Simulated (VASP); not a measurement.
# InSb in VASP: notebook

Runs on InSb. Level: PBE+D3(BJ). Tasks: single point.

Everything below comes from runs of VASP 6.6.1. Logs are shortened: lines on timing, memory, paths and dates and some standing lists are left out, and cuts for length are marked.

## (1) The cell of the first run

The cell holds a slab with vacuum, 4 atoms: a = 4.645 Å, b = 4.645 Å, c = 19.049 Å, α = 90.00°, β = 90.00°, γ = 120.00°.

## (2) Single point, PBE+D3(BJ) (layers slid over each other)

The input, INCAR:

```
PREC     = Accurate       # precision mode
ENCUT    = 400            # plane-wave cutoff, eV
EDIFF    = 1E-6           # SCF threshold, eV
ISMEAR   = 0              # smearing method
SIGMA    = 0.05           # smearing width, eV
LREAL    = False          # projectors in reciprocal space
LASPH    = True           # aspherical terms in the spheres
NELM     = 120            # most SCF steps
ALGO     = Normal         # electronic algorithm
ISIF     = 2              # what is computed and relaxed
LWAVE    = False          # write WAVECAR
LCHARG   = False          # write CHGCAR
LDIPOL   = True         
IDIPOL   = 3            
DIPOL    = 0.5 0.5 0.382
GGA      = PE             # functional
IVDW     = 12             # dispersion correction
NBANDS   = 26             # bands
GGA_COMPAT= False        
NELMDL   = -8
```

The input, KPOINTS:

```
regular mesh
0
Gamma
  6 6 1
```

The input, POSCAR:

```
InSb
1.0
    4.6453223757      0.0000000000      0.0000000000
   -2.3226611879      4.0229671861      0.0000000000
    0.0000000000      0.0000000000     19.0491149520
In Sb
2 2
Direct
    0.3333333333      0.6666666667      0.2768925217
    0.2222222222      1.1111111111      0.5275371049
    0.6666666667      0.3333333333      0.2362314476
    0.5555555556      0.7777777778      0.4868760307
```

Potentials or basis: VASP PAW PBE potentials, release 64 (In_d, Sb).

On the command line:

```console
cat potpaw_PBE.64/In_d/POTCAR potpaw_PBE.64/Sb/POTCAR > POTCAR
mpirun -np 1 vasp_std > vasp.out
```

OUTCAR:

```text
PREC = Accurate
   ENCUT = 400
   EDIFF = 1E-6
   ISMEAR = 0
   LREAL = False
   LASPH = True
   NELM = 120
   ISIF = 2
   GGA = PE
   IVDW = 12
   NELMDL = -8
 IVDW          = 12

 ion  position               nearest neighbor table
   1  0.333  0.667  0.277-   3 2.79   3 2.79   3 2.79
   2  0.222  0.111  0.528-   4 2.79   4 2.79   4 2.79
   3  0.667  0.333  0.236-   1 2.79   1 2.79   1 2.79
   4  0.556  0.778  0.487-   2 2.79   2 2.79   2 2.79

  LATTYP: Found a hexagonal cell.
 ALAT       =     4.6453223757
 C/A-ratio  =     4.1007089307

  Lattice vectors:

 A1 = (   4.6453223757,   0.0000000000,   0.0000000000)
 A2 = (  -2.3226611879,   4.0229671861,   0.0000000000)
 A3 = (   0.0000000000,   0.0000000000,  19.0491149520)

Analysis of symmetry for initial positions (statically):
=====================================================================
 Subroutine PRICEL returns:
 Original cell was already a primitive cell.

 Routine SETGRP: Setting up the symmetry group for a
 hexagonal supercell.

 Subroutine GETGRP returns: Found  2 space group operations
 (whereof  2 operations were pure point group operations)
 out of a pool of 24 trial point group operations.

The static configuration has the point symmetry C_1h.

Analysis of symmetry for dynamics (positions and initial velocities):
=====================================================================
 Subroutine PRICEL returns:
 Original cell was already a primitive cell.

 Routine SETGRP: Setting up the symmetry group for a
 hexagonal supercell.

 Subroutine GETGRP returns: Found  2 space group operations
 (whereof  2 operations were pure point group operations)
 out of a pool of 24 trial point group operations.

The dynamic configuration has the point symmetry C_1h.

 Subroutine INISYM returns: Found  2 space group operations
 (whereof  2 operations are pure point group operations),
 and found     1 'primitive' translations

----------------------------------------------------------------------------------------

                                     Primitive cell

  volume of cell :     355.9895

  direct lattice vectors                    reciprocal lattice vectors
     4.645322376  0.000000000  0.000000000     0.215270313  0.124286373  0.000000000
    -2.322661188  4.022967186  0.000000000     0.000000000  0.248572746  0.000000000
     0.000000000  0.000000000 19.049114952     0.000000000  0.000000000  0.052495877

  length of vectors
     4.645322376  4.645322376 19.049114952     0.248572746  0.248572746  0.052495877

  position of ions in fractional coordinates (direct lattice)
     0.333333333  0.666666667  0.276892522
     0.222222222  0.111111111  0.527537105
     0.666666667  0.333333333  0.236231448
     0.555555556  0.777777778  0.486876031

  ion indices of the primitive-cell ions
   primitive index   ion index
                 1           1
                 2           2
                 3           3
                 4           4

----------------------------------------------------------------------------------------

 KPOINTS: regular mesh

Automatic generation of k-mesh.
 Grid dimensions read from file:
 generate k-points for:    6    6    1

 Generating k-lattice:

  Cartesian coordinates                     Fractional coordinates (reciprocal lattice)
     0.035878385  0.020714395  0.000000000     0.166666667  0.000000000  0.000000000
     0.000000000  0.041428791  0.000000000     0.000000000  0.166666667  0.000000000
     0.000000000  0.000000000  0.052495877     0.000000000  0.000000000  1.000000000

  Length of vectors
     0.041428791  0.041428791  0.052495877

  Shift w.r.t. Gamma in fractional coordinates (k-lattice)
     0.000000000  0.000000000  0.000000000

 Subroutine IBZKPT returns following result:
 ===========================================

 Found     13 irreducible k-points:

 Following reciprocal coordinates:
            Coordinates               Weight
  0.000000  0.000000  0.000000      1.000000
  0.166667 -0.000000  0.000000      2.000000
  0.000000  0.166667  0.000000      4.000000
  0.333333  0.000000  0.000000      2.000000
  0.000000  0.333333  0.000000      4.000000
  0.500000 -0.000000  0.000000      1.000000
  0.000000  0.500000  0.000000      2.000000
  0.166667  0.166667  0.000000      4.000000
 -0.166667  0.333333  0.000000      2.000000
  0.333333  0.166667  0.000000      4.000000
 -0.166667  0.500000  0.000000      4.000000
  0.500000  0.333333  0.000000      4.000000
  0.333333  0.333333  0.000000      2.000000
   k-points           NKPTS =     13   k-points in BZ     NKDIM =     13   number of bands    NBANDS=     26
   number of dos      NEDOS =    301   number of ions     NIONS =      4
   total plane-waves  NPLWV = 113400
   dimension x,y,z NGX =    30 NGY =   30 NGZ =  126
   dimension x,y,z NGXF=    60 NGYF=   60 NGZF=  252
   ions per type =               2   2
   NGX,Y,Z   is equivalent  to a cutoff of  10.74, 10.74, 11.00 a.u.
[... 109 lines left out ...]
      4     -15.6336      2.00000
      5     -15.6051      2.00000
      6     -15.0460      2.00000
[... 18 lines left out ...]
     25       4.4635      0.00000
     26       4.5238      0.00000

 k-point     5 :       0.0000    0.3333    0.0000
  band No.  band energies     occupation
      1     -15.7508      2.00000
      2     -15.7138      2.00000
      3     -15.6967      2.00000
      4     -15.6314      2.00000
      5     -15.6063      2.00000
      6     -15.0464      2.00000
[... 18 lines left out ...]
     25       4.4615      0.00000
     26       4.5424      0.00000

 k-point     6 :       0.5000   -0.0000    0.0000
  band No.  band energies     occupation
      1     -15.7476      2.00000
      2     -15.7177      2.00000
      3     -15.6961      2.00000
      4     -15.6362      2.00000
      5     -15.5986      2.00000
      6     -15.0458      2.00000
[... 18 lines left out ...]
     25       4.6827      0.00000
     26       4.8818      0.00000

 k-point     7 :       0.0000    0.5000    0.0000
  band No.  band energies     occupation
      1     -15.7499      2.00000
      2     -15.7163      2.00000
      3     -15.6965      2.00000
      4     -15.6339      2.00000
      5     -15.5997      2.00000
      6     -15.0466      2.00000
[... 18 lines left out ...]
     25       4.7302      0.00000
     26       5.0266      0.00000

 k-point     8 :       0.1667    0.1667    0.0000
  band No.  band energies     occupation
      1     -15.7505      2.00000
      2     -15.7122      2.00000
      3     -15.6974      2.00000
      4     -15.6307      2.00000
      5     -15.6097      2.00000
      6     -15.0460      2.00000
[... 18 lines left out ...]
     25       3.6084      0.00000
     26       4.1586      0.00000

 k-point     9 :      -0.1667    0.3333    0.0000
  band No.  band energies     occupation
      1     -15.7513      2.00000
      2     -15.7122      2.00000
      3     -15.6973      2.00000
      4     -15.6291      2.00000
      5     -15.6107      2.00000
      6     -15.0462      2.00000
[... 18 lines left out ...]
     25       3.6254      0.00000
     26       4.0300      0.00000

 k-point    10 :       0.3333    0.1667    0.0000
  band No.  band energies     occupation
      1     -15.7445      2.00000
      2     -15.7186      2.00000
      3     -15.6977      2.00000
      4     -15.6341      2.00000
      5     -15.6015      2.00000
      6     -15.0423      2.00000
[... 18 lines left out ...]
     25       4.2577      0.00000
     26       4.7910      0.00000

 k-point    11 :      -0.1667    0.5000    0.0000
  band No.  band energies     occupation
      1     -15.7462      2.00000
      2     -15.7176      2.00000
      3     -15.6979      2.00000
      4     -15.6323      2.00000
      5     -15.6023      2.00000
      6     -15.0429      2.00000
[... 18 lines left out ...]
     25       4.2953      0.00000
     26       4.7985      0.00000

 k-point    12 :       0.5000    0.3333    0.0000
  band No.  band energies     occupation
      1     -15.7458      2.00000
      2     -15.7177      2.00000
      3     -15.6979      2.00000
      4     -15.6328      2.00000
      5     -15.6021      2.00000
      6     -15.0428      2.00000
[... 18 lines left out ...]
     25       4.2727      0.00000
     26       4.7825      0.00000

 k-point    13 :       0.3333    0.3333    0.0000
  band No.  band energies     occupation
      1     -15.7404      2.00000
      2     -15.7210      2.00000
      3     -15.6993      2.00000
      4     -15.6325      2.00000
      5     -15.6018      2.00000
      6     -15.0387      2.00000
[... 18 lines left out ...]
     25       4.4505      0.00000
     26       4.7484      0.00000

------------------------ aborting loop because EDIFF is reached ----------------------------------------

 vacuum level on the upper side and lower side of the slab       (xc-potential included)        -0.693         0.617

 Edisp (eV)   -0.75389

 E8    (eV) :    -0.3716

  FORCE on cell =-STRESS in cart. coord.  units (eV):
  Direction    XX          YY          ZZ          XY          YZ          ZX
  --------------------------------------------------------------------------------------
  -------------------------------------------------------------------------------------
  Total      -0.04471     0.02435    -1.07484    -0.05981    -0.10094    -0.17483
  in kB      -0.20122     0.10959    -4.83745    -0.26917    -0.45428    -0.78684
  external pressure =       -1.64 kB  Pullay stress =        0.00 kB

 VOLUME and BASIS-vectors are now :
 -----------------------------------------------------------------------------
  energy-cutoff  :      400.00
  volume of cell :      355.99
      direct lattice vectors                 reciprocal lattice vectors
     4.645322376  0.000000000  0.000000000     0.215270313  0.124286373  0.000000000
    -2.322661188  4.022967186  0.000000000     0.000000000  0.248572746  0.000000000
     0.000000000  0.000000000 19.049114952     0.000000000  0.000000000  0.052495877

 POSITION                                       TOTAL-FORCE (eV/Angst)
 -----------------------------------------------------------------------------------
     -0.00000      2.68198      5.27456         0.021289      0.012291      0.257508
      0.77422      0.44700     10.04911         0.023821      0.013753     -0.038913
      2.32266      1.34099      4.50000         0.022821      0.013176     -0.007198
      0.77422      3.12897      9.27456        -0.067931     -0.039220     -0.211398
 -----------------------------------------------------------------------------------
    total drift:                                0.000385      0.000220      0.001621

  FREE ENERGIE OF THE ION-ELECTRON SYSTEM (eV)
  ---------------------------------------------------
  free  energy   TOTEN  =       -13.2123812519 eV

  energy  without entropy=      -13.2113418437  energy(sigma->0) =      -13.21186155

 vacuum level on the upper side and lower side of the slab         2.857         4.248
```

Wall time 2.6 min (1 thread of Intel Xeon 8481C, shared host); peak memory 0.37 GiB.

What came out:

```
Free energy                : -13.2124 eV
Largest force              : 0.259 eV/Å
Band gap on the k mesh     : 0.08 eV
Dispersion energy per atom : -0.188 eV
```

Forces on the atoms (eV/Å):
```
In   0.021  0.012  0.258
In   0.024  0.014 -0.039
Sb   0.023  0.013 -0.007
Sb  -0.068 -0.039 -0.211
```

Levels at points of the mesh, in eV from the valence-band top:
| k point | band 14 | band 15 | band 16 | band 17 | band 18 | band 19 | band 20 | band 21 | band 22 | band 23 |
| --- | --- | --- | --- | --- | --- | --- | --- | --- | --- | --- |
| (0.00, 0.00, 0.00) | -2.17 | -0.72 | -0.71 | 0.00 | 0.00 | 0.08 | 0.74 | 2.04 | 3.38 | 3.41 |
| (0.50, 0.00, 0.00) | -4.99 | -1.87 | -1.45 | -1.16 | -0.43 | 0.60 | 1.31 | 1.62 | 2.37 | 4.62 |
| (0.00, 0.50, 0.00) | -4.99 | -1.88 | -1.36 | -1.15 | -0.59 | 0.55 | 1.43 | 1.62 | 2.45 | 4.56 |

Caveat: the cell differs from its parent crystal (layers slid over each other); semilocal functionals underestimate gaps, and a narrow one can read as zero; spin-orbit coupling is left out, which moves the levels of the heavy elements.

## (3) Single point, PBE+D3(BJ) (layers slid over each other)

The input, INCAR:

```
SYSTEM = InSb
PREC = Accurate
ENCUT = 400
EDIFF = 1E-6
ISMEAR = 0
SIGMA = 0.05
LREAL = .FALSE.
LASPH = .TRUE.
NELM = 120
ALGO = Normal
ISIF = 2
LWAVE = .FALSE.
LCHARG = .FALSE.
LDIPOL = .TRUE.
IDIPOL = 3
DIPOL = 0.5 0.5 0.382
GGA = PE
IVDW = 12
NBANDS = 26
GGA_COMPAT = .FALSE.
NELMDL = -8
```

The input, KPOINTS:

```
Automatic mesh
0
G
  6 6 1
  0 0 0
```

The input, POSCAR:

```
InSb
1.0
    4.6453223757      0.0000000000      0.0000000000
   -2.3226611879      4.0229671861      0.0000000000
    0.0000000000      0.0000000000     19.0491149520
In Sb
2 2
Direct
    0.3333333333      0.6666666667      0.2768925217
    0.4444444444      1.8888888889      0.5275371049
    0.6666666667      0.3333333333      0.2362314476
    0.7777777778      1.5555555556      0.4868760307
```

Potentials or basis: VASP PAW PBE potentials, release 64 (In_d, Sb).

On the command line:

```console
cat potpaw_PBE.64/In_d/POTCAR potpaw_PBE.64/Sb/POTCAR > POTCAR
mpirun -np 1 vasp_std > vasp.out
```

Run time: 3.4 min. Hardware: 1 thread of Intel Xeon 8481C, shared host; peak memory 0.36 GiB.

Results (log left out):

```
Free energy                : -13.1304 eV
Largest force              : 0.139 eV/Å
Band gap on the k mesh     : 0.17 eV (least direct gap 0.20 eV)
Dispersion energy per atom : -0.189 eV
```

Forces in eV/Å, atoms in the order of the input:
```
In   0.000  0.012  0.109
In   0.000 -0.016  0.034
Sb   0.000 -0.049 -0.014
Sb   0.000  0.054 -0.129
```

Levels at points of the mesh, in eV from the valence-band top:
| k point | band 14 | band 15 | band 16 | band 17 | band 18 | band 19 | band 20 | band 21 | band 22 | band 23 |
| --- | --- | --- | --- | --- | --- | --- | --- | --- | --- | --- |
| (0.00, 0.00, 0.00) | -2.21 | -0.60 | -0.59 | -0.02 | -0.02 | 0.17 | 0.72 | 2.24 | 3.47 | 3.53 |
| (0.50, 0.00, 0.00) | -5.00 | -1.75 | -1.28 | -1.17 | -0.42 | 0.51 | 1.34 | 1.78 | 2.37 | 4.65 |
| (0.00, 0.50, 0.00) | -5.01 | -1.75 | -1.25 | -1.18 | -0.50 | 0.75 | 1.14 | 1.83 | 2.38 | 4.78 |

Caveat: the cell differs from its parent crystal (layers slid over each other); semilocal functionals underestimate gaps, and a narrow one can read as zero; spin-orbit coupling is left out, which moves the levels of the heavy elements.

## (4) Single point, PBE+D3(BJ) (layers slid over each other)

The input, INCAR:

```
SYSTEM = InSb
PREC     = Accurate       ! precision mode
ENCUT    = 400            ! plane-wave cutoff, eV
EDIFF    = 1E-6           ! SCF threshold, eV
ISMEAR   = 0              ! smearing method
SIGMA    = 0.05           ! smearing width, eV
LREAL    = .False.        ! projectors in reciprocal space
LASPH    = .True.         ! aspherical terms in the spheres
NELM     = 120            ! most SCF steps
ALGO     = Normal         ! electronic algorithm
ISIF     = 2              ! what is computed and relaxed
LWAVE    = .False.        ! write WAVECAR
LCHARG   = .False.        ! write CHGCAR
LDIPOL   = .True.       
IDIPOL   = 3            
DIPOL    = 0.5 0.5 0.382
GGA      = PE             ! functional
IVDW     = 12             ! dispersion correction
NBANDS   = 26             ! bands
GGA_COMPAT= .False.      
NELMDL   = -8
```

The input, KPOINTS:

```
regular mesh
0
Gamma
  6 6 1
  0 0 0
```

The input, POSCAR:

```
InSb
1.0
    4.6453223757      0.0000000000      0.0000000000
   -2.3226611879      4.0229671861      0.0000000000
    0.0000000000      0.0000000000     19.0491149520
In Sb
2 2
Direct
    0.3333333333      0.6666666667      0.2768925217
    0.2222222222      1.4444444444      0.5275371049
    0.6666666667      0.3333333333      0.2362314476
    0.5555555556      1.1111111111      0.4868760307
```

On the command line:

```console
cat potpaw_PBE.64/In_d/POTCAR potpaw_PBE.64/Sb/POTCAR > POTCAR
mpirun -np 1 vasp_std > vasp.out
```

Wall time 3.7 min (1 thread of Intel Xeon 8481C, shared host); peak memory 0.37 GiB.

It converged, with:

| Property | Result |
| --- | --- |
| Free energy | -13.1416 eV |
| Largest force | 0.183 eV/Å |
| Band gap on the k mesh | 0.14 eV (least direct gap 0.16 eV) |
| Dispersion energy per atom | -0.189 eV |

Forces in eV/Å, atoms in the order of the input:
```
In   0.000  0.008  0.135
In   0.000  0.037  0.029
Sb   0.000  0.062 -0.015
Sb   0.000 -0.107 -0.149
```

Levels at points of the mesh, in eV from the valence-band top:
```
           k point  band 16  band 17  band 18  band 19  band 20  band 21
(0.00, 0.00, 0.00)    -0.62    -0.02    -0.01     0.14     0.73     2.20
(0.50, 0.00, 0.00)    -1.33    -1.16    -0.43     0.66     1.20     1.77
(0.00, 0.50, 0.00)    -1.25    -1.17    -0.49     0.44     1.40     1.76
```

Caveat: the cell differs from its parent crystal (layers slid over each other); semilocal functionals underestimate gaps, and a narrow one can read as zero; spin-orbit coupling is left out, which moves the levels of the heavy elements.

## (5) The runs side by side

```tsv
cell	gap on the mesh (eV)	largest force (eV/Å)
as given, atomic positions A	0.08	0.26
as given, atomic positions B	0.17	0.14
as given, atomic positions C	0.14	0.18
```

Alike in all rows: task single point; level PBE+D3(BJ); potentials or basis VASP PAW PBE potentials, release 64 (In_d, Sb); no spin polarisation; k mesh 6 × 6 × 1; cutoff (eV) 400; smearing gaussian 0.05 eV.

Caveats: semilocal functionals underestimate gaps, and a narrow one can read as zero; spin-orbit coupling is left out, which moves the levels of the heavy elements.

Absolute energies hang on the potentials; compare differences alone.
